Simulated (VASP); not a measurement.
# Zn13Cd3Se16 (P1) in VASP: further runs

Runs on Zn13Cd3Se16. Level: PBEsol. Tasks: single point.

Program: VASP 6.6.1. These are calculated values, not measurements. Logs are shortened: lines on timing, memory, paths and dates and some standing lists are left out, and cuts for length are marked.

## Step 1: The cell of the first run

The typed cell holds 96 atoms: a = 12.097 Å, b = 13.981 Å, c = 13.253 Å, α = 90.00°, β = 90.00°, γ = 90.00°.

## Step 2: Single point, PBEsol

Contents of INCAR:

```
SYSTEM = Zn13Cd3Se16
  ALGO = Normal
  EDIFF = 1E-6
  ENCUT = 500
  GGA = PS
  GGA_COMPAT = .False.
  ISIF = 2
  ISMEAR = -1
  ISYM = -1
  KPAR = 1
  LASPH = .True.
  LCHARG = .False.
  LREAL = Auto
  LWAVE = .False.
  NBANDS = 486
  NELM = 120
  PREC = Accurate
  SIGMA = 0.05
```

Contents of KPOINTS:

```
explicit points
1
Reciprocal
  0.25000000   0.25000000   0.25000000 1
```

Contents of POSCAR:

```
Zn13Cd3Se16
1.0
   12.0969610368      0.0000000000      0.0000000000
    0.0000000000     13.9811695567      0.0000000000
    0.0000000000      0.0000000000     13.2529025249
Zn Cd Se
39 9 48
Direct
    0.0021540000      0.1643320000      0.9966530000
    0.0015080000      0.1636840000      0.5045950000
    0.3319220000      0.1664980000      0.0011450000
    0.1690120000      0.4189730000      0.9992420000
    0.1687960000      0.4213740000      0.4998150000
    0.0028770000      0.6653780000      0.0030470000
    0.0019760000      0.6654090000      0.4973820000
    0.6659560000      0.1666490000      0.9999580000
    0.6660800000      0.1663170000      0.5003880000
    0.4968690000      0.4143130000      0.0027470000
    0.4974590000      0.4167530000      0.4963130000
    0.3312460000      0.6655990000      0.9964080000
    0.3311790000      0.6662410000      0.5033490000
    0.1674270000      0.9157220000      0.0005210000
    0.1654610000      0.9143770000      0.4995980000
    0.8338930000      0.4160090000      0.0031720000
    0.8334890000      0.4148020000      0.4970970000
    0.4993120000      0.9202370000      0.9971510000
    0.5012050000      0.9186300000      0.5030970000
    0.8340830000      0.9185300000      0.9999330000
    0.8339920000      0.9185910000      0.4995650000
    0.1671620000      0.0818810000      0.2475640000
    0.1696740000      0.0825970000      0.7535440000
    0.4999440000      0.0862410000      0.2473730000
    0.4987340000      0.0817340000      0.7530540000
    0.3339960000      0.3333620000      0.2469140000
    0.3347260000      0.3351510000      0.7532120000
    0.1691740000      0.5839470000      0.2497860000
    0.1690510000      0.5835480000      0.7498460000
    0.9999560000      0.8295590000      0.2512230000
    0.8308170000      0.0794190000      0.7510400000
    0.6627400000      0.3357460000      0.2518700000
    0.4962490000      0.5801930000      0.2504550000
    0.4953720000      0.5839850000      0.7500350000
    0.3352990000      0.8340560000      0.7514850000
    0.8333150000      0.5860160000      0.2497030000
    0.8345380000      0.5853700000      0.7510140000
    0.6646680000      0.8337300000      0.2506310000
    0.6630410000      0.8359380000      0.7503420000
    0.3312790000      0.1659490000      0.5005590000
    0.6662180000      0.6668870000      0.0003860000
    0.6680130000      0.6665880000      0.5018680000
    0.0002030000      0.3356140000      0.2523680000
    0.0010460000      0.3334990000      0.7503480000
    0.0023100000      0.8323240000      0.7498670000
    0.8312050000      0.0793270000      0.2500050000
    0.6618010000      0.3329960000      0.7507580000
    0.3364320000      0.8340200000      0.2507410000
    0.0071840000      0.1627650000      0.1799540000
    0.0004930000      0.1554400000      0.6888510000
    0.3322690000      0.1665550000      0.1874660000
    0.3341820000      0.1686660000      0.6976580000
    0.1756950000      0.4219090000      0.1834090000
    0.1771640000      0.4209860000      0.6844030000
    0.0019550000      0.6643030000      0.1882750000
    0.0019530000      0.6575820000      0.6818600000
    0.6593980000      0.1732870000      0.1843620000
    0.6647170000      0.1575380000      0.6851480000
    0.4988260000      0.4163770000      0.1874490000
    0.4898430000      0.4224500000      0.6810300000
    0.3342400000      0.6598460000      0.1811430000
    0.3323820000      0.6694880000      0.6885190000
    0.1584830000      0.9183930000      0.1849210000
    0.1773240000      0.9213900000      0.6842460000
    0.8230040000      0.4224750000      0.1870820000
    0.8307460000      0.4254650000      0.6802520000
    0.6629060000      0.6664880000      0.1984050000
    0.6648850000      0.6678580000      0.6997990000
    0.5094910000      0.9234250000      0.1814850000
    0.4987050000      0.9176670000      0.6882710000
    0.8330930000      0.9040530000      0.1839640000
    0.8248480000      0.9173230000      0.6838730000
    0.1570900000      0.0767090000      0.4321130000
    0.1680280000      0.0810660000      0.9379100000
    0.0031380000      0.3310960000      0.4499000000
    0.0011960000      0.3329240000      0.9479430000
    0.5074330000      0.0799460000      0.4322170000
    0.4987480000      0.0859190000      0.9379060000
    0.3309810000      0.3405300000      0.4311270000
    0.3322230000      0.3321160000      0.9383890000
    0.1676450000      0.5854900000      0.4351460000
    0.1657420000      0.5837080000      0.9350300000
    0.9985360000      0.8319270000      0.4378790000
    0.0000440000      0.8321340000      0.9465480000
    0.8340040000      0.0853280000      0.4463100000
    0.8329480000      0.0842780000      0.9373210000
    0.6651340000      0.3328070000      0.4379150000
    0.6660020000      0.3340970000      0.9469710000
    0.4903960000      0.5808260000      0.4348350000
    0.4905760000      0.5767760000      0.9342470000
    0.3349880000      0.8331480000      0.4475450000
    0.3340140000      0.8332700000      0.9378930000
    0.8426130000      0.5780680000      0.4331190000
    0.8435740000      0.5786440000      0.9354790000
    0.6667020000      0.8424710000      0.4348650000
    0.6664540000      0.8434160000      0.9341520000
```

Potentials or basis: VASP PAW PBE potentials, release 64 (Zn, Cd, Se).

Command:

```
$ cat potpaw_PBE.64/Zn/POTCAR potpaw_PBE.64/Cd/POTCAR potpaw_PBE.64/Se/POTCAR > POTCAR
$ mpirun -np 4 vasp_std > vasp.out
```

OUTCAR:

```text
SYSTEM = Zn13Cd3Se16
   EDIFF = 1E-6
   ENCUT = 500
   GGA = PS
   ISIF = 2
   ISMEAR = -1
   ISYM = -1
   LASPH = .True.
   LREAL = Auto
   NELM = 120
   PREC = Accurate

 ion  position               nearest neighbor table
   1  0.002  0.164  0.997-  49 2.43  76 2.44  74 2.45  86 2.46
   2  0.002  0.164  0.505-  85 2.43  73 2.44  50 2.44  75 2.45
   3  0.332  0.166  0.001-  78 2.46  80 2.46  74 2.46  51 2.47
   4  0.169  0.419  0.999-  53 2.44  80 2.45  82 2.46  76 2.46
   5  0.169  0.421  0.500-  79 2.44  54 2.45  81 2.45  75 2.46
   6  0.003  0.665  0.003-  94 2.45  84 2.45  82 2.45  55 2.45
[... 88 lines left out ...]
  95  0.667  0.842  0.435-  19 2.44  21 2.44  38 2.44  42 2.61
  96  0.666  0.843  0.934-  18 2.44  39 2.44  20 2.44  41 2.62

IMPORTANT INFORMATION: All symmetrisations will be switched off!
NOSYMM: (Re-)initialisation of all symmetry stuff for point group C_1.

----------------------------------------------------------------------------------------

                                     Primitive cell

  volume of cell :    2241.4589

  direct lattice vectors                    reciprocal lattice vectors
    12.096961037  0.000000000  0.000000000     0.082665390  0.000000000  0.000000000
     0.000000000 13.981169557  0.000000000     0.000000000  0.071524775  0.000000000
     0.000000000  0.000000000 13.252902525     0.000000000  0.000000000  0.075455169

  length of vectors
    12.096961037 13.981169557 13.252902525     0.082665390  0.071524775  0.075455169

  position of ions in fractional coordinates (direct lattice)
     0.002154000  0.164332000  0.996653000
     0.001508000  0.163684000  0.504595000
     0.331922000  0.166498000  0.001145000
     0.169012000  0.418973000  0.999242000
     0.168796000  0.421374000  0.499815000
     0.002877000  0.665378000  0.003047000
[... 88 lines left out ...]
     0.666702000  0.842471000  0.434865000
     0.666454000  0.843416000  0.934152000

  ion indices of the primitive-cell ions
   primitive index   ion index
                 1           1
                 2           2
                 3           3
                 4           4
                 5           5
                 6           6
[... 88 lines left out ...]
                95          95
                96          96

----------------------------------------------------------------------------------------

 KPOINTS: explicit points

Read explicit list of k-points.

 Found      1 k-points:

 Following reciprocal coordinates:
            Coordinates               Weight
  0.250000  0.250000  0.250000      1.000000
   k-points           NKPTS =      1   k-points in BZ     NKDIM =      1   number of bands    NBANDS=    488
   number of dos      NEDOS =    301   number of ions     NIONS =     96
   total plane-waves  NPLWV = 952560
   dimension x,y,z NGX =    90 NGY =  108 NGZ =   98
   dimension x,y,z NGXF=   180 NGYF=  216 NGZF=  196
   ions per type =              39   9  48
   NGX,Y,Z   is equivalent  to a cutoff of  12.37, 12.84, 12.29 a.u.
   NGXF,Y,Z  is equivalent  to a cutoff of  24.74, 25.68, 24.59 a.u.
 SYSTEM =  Zn13Cd3Se16
   PREC   = accura    normal or accurate (medium, high low for compatibility)
   ISTART =      0    job   : 0-new  1-cont  2-samecut
   ICHARG =      2    charge: 1-file 2-atom 10-const
   ISPIN  =      1    spin polarized calculation?
   LNONCOLLINEAR =      F non collinear calculations
   LSORBIT =      F    spin-orbit coupling
   LASPH  =      T    aspherical Exc in radial PAW
   ENCUT  =  500.0 eV  36.75 Ry    6.06 a.u.  22.06 25.49 24.16*2*pi/ulx,y,z
   NELM   =    120;   NELMIN=  2; NELMDL= -5     # of ELM steps
   EDIFF  = 0.1E-05   stopping-criterion for ELM
   LREAL  =      T    real-space projection
   EDIFFG = 0.1E-04   stopping-criterion for IOM
   NSW    =      0    number of steps for IOM
   IBRION =     -1    ionic relax: 0-MD 1-quasi-New 2-CG
   NFREE  =      0    steps in history (QN), initial steepest desc. (CG)
   ISIF   =      2    stress and relaxation
[... 2 lines left out ...]
   TEBEG  =    0.0;   TEEND  =   0.0 temperature during run
   PSTRESS=    0.0 pullay stress
   NELECT =     864.0000    total number of electrons
   NUPDOWN=      -1.0000    fix difference up-down
   EMIN   =  10.00;   EMAX   =-10.00  energy-range for DOS
   EFERMI =   0.00;   METHOD = LEGACY
   ISMEAR =    -1;   SIGMA  =   0.05  broadening in eV -4-tet -1-fermi 0-gaus
   EFERMI_NEDOS =   21; number of points for ismear=-14 and -15
   IALGO  =     38    algorithm
   IMIX   =      4    mixing-type and parameters
     AMIX     =   0.40;   BMIX     =  1.00
     AMIX_MAG =   1.60;   BMIX_MAG =  1.00
  volume/ion in A,a.u.               =      23.35       157.56
  Fermi-wavevector in a.u.,A,eV,Ry     =   1.191432  2.251479 19.313599  1.419509
  Thomas-Fermi vector in A             =   2.327493
   LORBIT       =      0    0 simple, 1 ext, 2 COOP (PROOUT), +10 PAW based schemes
   GGA     = PS    functional components
   LHFCALC =     F    Hartree Fock is set to
   AEXX    =    0.0000 exact exchange contribution
   IVDW    =     0    specifies the selected vdW correction
   LEPSILON=     F    determine dielectric tensor
   LRPA    =     F    only Hartree local field effects (RPA)
 non-spin polarized calculation
  energy-cutoff  :      500.00
  volume of cell :     2241.46
 maximum number of plane-waves:     56910
 NGX is ok and might be reduce to    90

 number of electron     864.0000011 magnetization

 Free energy of the ion-electron system (eV)
  ---------------------------------------------------
  ext. energy  EPLUGINS =         0.00000000
  ---------------------------------------------------
  free energy    TOTEN  =      -318.87924743 eV

  energy without entropy =     -318.87924743  energy(sigma->0) =     -318.87924743

 E-fermi :   2.4773     XC(G=0):  -9.5139

 val. band max:        1.3864230396   @ k =   0.2500   0.2500   0.2500
 cond. band min:       3.5643005860   @ k =   0.2500   0.2500   0.2500
 fundamental gap:      2.1778775464
 Fermi energy:         2.4773313203

 k-point     1 :       0.2500    0.2500    0.2500
  band No.  band energies     occupation
      1     -11.7049      2.00000
      2     -11.5619      2.00000
      3     -11.5215      2.00000
      4     -11.4962      2.00000
      5     -11.3892      2.00000
      6     -11.3714      2.00000
[... 436 lines left out ...]
    443       4.5913      0.00000
    444       4.6520      0.00000
 [bands above 444 left out]

------------------------ aborting loop because EDIFF is reached ----------------------------------------

  FORCE on cell =-STRESS in cart. coord.  units (eV):
  Direction    XX          YY          ZZ          XY          YZ          ZX
  --------------------------------------------------------------------------------------
  -------------------------------------------------------------------------------------
  Total        3.9011666      3.9609860      4.1270058     -0.1620297     -0.0921629     -0.1195685
  in kB        2.7885234      2.8312818      2.9499515     -0.1158176     -0.0658773     -0.0854667
  external PRESSURE =       2.8565856 kB  Pullay stress =       0.0000000 kB

 VOLUME and BASIS-vectors are now :
 -----------------------------------------------------------------------------
  energy-cutoff  :      500.00
  volume of cell :     2241.46
      direct lattice vectors                 reciprocal lattice vectors
    12.096961037  0.000000000  0.000000000     0.082665390  0.000000000  0.000000000
     0.000000000 13.981169557  0.000000000     0.000000000  0.071524775  0.000000000
     0.000000000  0.000000000 13.252902525     0.000000000  0.000000000  0.075455169

 POSITION                                       TOTAL-FORCE (eV/Angst)
 -----------------------------------------------------------------------------------
      0.02606      2.29755     13.20855        -0.005167     -0.002721      0.000037
      0.01824      2.28849      6.68735        -0.000378      0.004285     -0.002543
      4.01525      2.32784      0.01517         0.000791      0.003646     -0.001675
      2.04453      5.85773     13.24286         0.000381     -0.000785      0.001227
      2.04192      5.89130      6.62400        -0.001603     -0.001988      0.000549
      0.03480      9.30276      0.04038        -0.000849     -0.003935     -0.000538
[... 88 lines left out ...]
      8.06507     11.77873      5.76322         0.000402      0.013920     -0.005963
      8.06207     11.79194     12.38023         0.003365      0.010323     -0.004014
 -----------------------------------------------------------------------------------
    total drift:                               -0.032774     -0.008123      0.010396

  FREE ENERGIE OF THE ION-ELECTRON SYSTEM (eV)
  ---------------------------------------------------
  free  energy   TOTEN  =      -318.8792474338 eV

  energy  without entropy=     -318.8792474321  energy(sigma->0) =     -318.87924743
```

Wall time 8.7 min (4 MPI ranks of Intel Xeon 6975P-C (Granite Rapids), shared host); peak memory 0.79 GiB.

What came out:

| Quantity | Value |
| --- | --- |
| Free energy | -318.8792 eV |
| Pressure | 0.3 GPa |
| Largest force | 0.026 eV/Å |
| Band gap on the k mesh | 2.18 eV |

Forces on the atoms (eV/Å):
```
Zn  -0.005 -0.003  0.000
Zn   0.000  0.004 -0.003
Zn   0.001  0.004 -0.002
Zn   0.000 -0.001  0.001
Zn  -0.002 -0.002  0.001
Zn  -0.001 -0.004 -0.001
Zn  -0.001 -0.004 -0.001
Zn   0.004 -0.002  0.003
Zn   0.000  0.005 -0.002
Zn   0.001  0.002  0.001
Zn   0.008 -0.001  0.002
Zn   0.004  0.001  0.004
Zn   0.002  0.000 -0.002
Zn  -0.001  0.000 -0.001
Zn   0.004 -0.001 -0.004
Zn  -0.002  0.001  0.000
Zn  -0.002 -0.002 -0.005
Zn   0.004 -0.003  0.004
Zn  -0.003 -0.001 -0.002
Zn  -0.003  0.005  0.000
Zn  -0.001 -0.001 -0.001
Zn   0.001 -0.001  0.004
Zn  -0.002  0.000 -0.002
Zn  -0.003 -0.009  0.005
Zn  -0.002 -0.004 -0.003
Zn   0.001 -0.001  0.004
Zn   0.001  0.001 -0.002
Zn  -0.003  0.004  0.005
Zn   0.001  0.003  0.000
Zn  -0.002  0.001  0.005
Zn   0.003  0.004  0.000
Zn   0.002 -0.002  0.005
Zn   0.002  0.003  0.001
Zn   0.003  0.002 -0.002
Zn   0.000 -0.001  0.000
Zn   0.000  0.003  0.001
Zn  -0.005  0.004  0.001
Zn   0.001  0.004  0.001
Zn  -0.002 -0.006  0.000
Cd  -0.003  0.001  0.002
Cd  -0.002  0.000  0.006
Cd   0.001 -0.001  0.007
Cd  -0.004  0.004  0.007
Cd  -0.004 -0.003  0.003
Cd   0.001  0.000  0.000
Cd  -0.004 -0.005  0.005
Cd  -0.001  0.000  0.002
Cd   0.002  0.000  0.005
Se   0.016 -0.009 -0.018
Se  -0.003 -0.018 -0.003
Se   0.000 -0.001 -0.004
Se   0.003 -0.001  0.013
Se   0.006  0.008 -0.010
Se   0.013  0.005  0.000
Se   0.004  0.000 -0.001
Se  -0.001 -0.017 -0.005
Se  -0.012  0.011 -0.010
Se   0.003 -0.017 -0.007
Se   0.001 -0.002 -0.002
Se  -0.015  0.009 -0.007
Se  -0.002 -0.015 -0.009
Se  -0.001  0.004  0.001
Se  -0.017  0.007 -0.009
Se   0.012  0.010 -0.005
Se  -0.010  0.006 -0.007
Se   0.001  0.014 -0.012
Se   0.001 -0.003  0.010
Se   0.002  0.002  0.014
Se   0.014  0.012 -0.010
Se  -0.003  0.003 -0.001
Se   0.006 -0.011 -0.008
Se  -0.016  0.007 -0.007
Se  -0.010 -0.008 -0.009
Se   0.003  0.000  0.003
Se  -0.003 -0.001  0.015
Se  -0.001  0.002  0.014
Se   0.013 -0.007 -0.008
Se  -0.002  0.002  0.000
Se  -0.003  0.012 -0.013
Se  -0.001 -0.003  0.004
Se   0.000  0.002  0.001
Se  -0.003  0.000 -0.002
Se   0.003  0.002  0.001
Se   0.002 -0.004  0.020
Se   0.002  0.004  0.020
Se   0.000  0.001  0.001
Se   0.003 -0.002 -0.001
Se   0.003  0.001  0.021
Se  -0.013 -0.005 -0.006
Se  -0.011 -0.009 -0.008
Se  -0.002 -0.003  0.018
Se  -0.004  0.000  0.000
Se   0.013 -0.006 -0.011
Se   0.013 -0.006 -0.008
Se   0.000  0.014 -0.006
Se   0.003  0.010 -0.004
```

Caveat: the PAW data sets were made with another functional, which shifts forces and pressure a little; a shifted mesh leaves out Γ, where band edges can lie.

(Part 1 of 2 ends here.)
